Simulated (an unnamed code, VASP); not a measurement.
One calculation of InP3, two programs

```xyz
8
Lattice="3.7427 2.1609 3.3675 -3.7427 2.1609 3.3675 0.0000 -4.3217 3.3675" Properties=species:S:1:pos:R:3 pbc="T T T"
In    0.0000    0.0000    2.7334
In    0.0000    0.0000    7.3690
P     2.0716   -1.1960    6.2010
P     0.0000    2.3920    6.2010
P    -2.0716   -1.1960    6.2010
P    -2.0716    1.1960    3.9014
P     2.0716    1.1960    3.9014
P     0.0000   -2.3920    3.9014
```

Alike in both runs: functional r2SCAN; k mesh 6 × 6 × 6; occupations fermi-dirac, width 0.1 eV; no spin polarisation.

The unnamed code relaxed the structure, and its values are those at the end. VASP's run is a single point on that final structure, the one shown.

|  | VASP | unnamed code |
| --- | --- | --- |
| version | VASP 6.6.1 | unnamed code |
| potentials or method | VASP PAW PBE potentials, release 64 (In_d, P), cutoff 520 eV | PAW plane waves |
| valence electrons in the cell | 56 | 56 |

```csv
,VASP,unnamed code,unnamed code less VASP
gap on the k mesh at the Fermi level (eV),none,none,-
pressure (GPa),-0.4,0.0,+0.39
rms of the force components (eV/Å),0.055,0.005,-0.0502
```

VASP's potentials were made for PBE, not for r2SCAN. A gap of «none» marks a metal or a gap that the smearing closes.

Time and hardware:

|  | unnamed code | VASP |
| --- | --- | --- |
| wall time | 72 s | not given |
| run on | 2 threads | 1 core |
| processor | Arm Neoverse V1 | virtual AMD Turin |
| launch command | `dft run input.yaml --threads 2 --pin off --max-ram 5632MiB --backend cpu --events-out ev --progress --plain --runs-dir out` | `mpirun -np 1 vasp_std > vasp.out` |

Each run was timed once on a host shared with other jobs, which can slow it. The unnamed code's time covers its whole relaxation, of 5 steps. The unnamed code was a development build. These times show the scale of the cost.
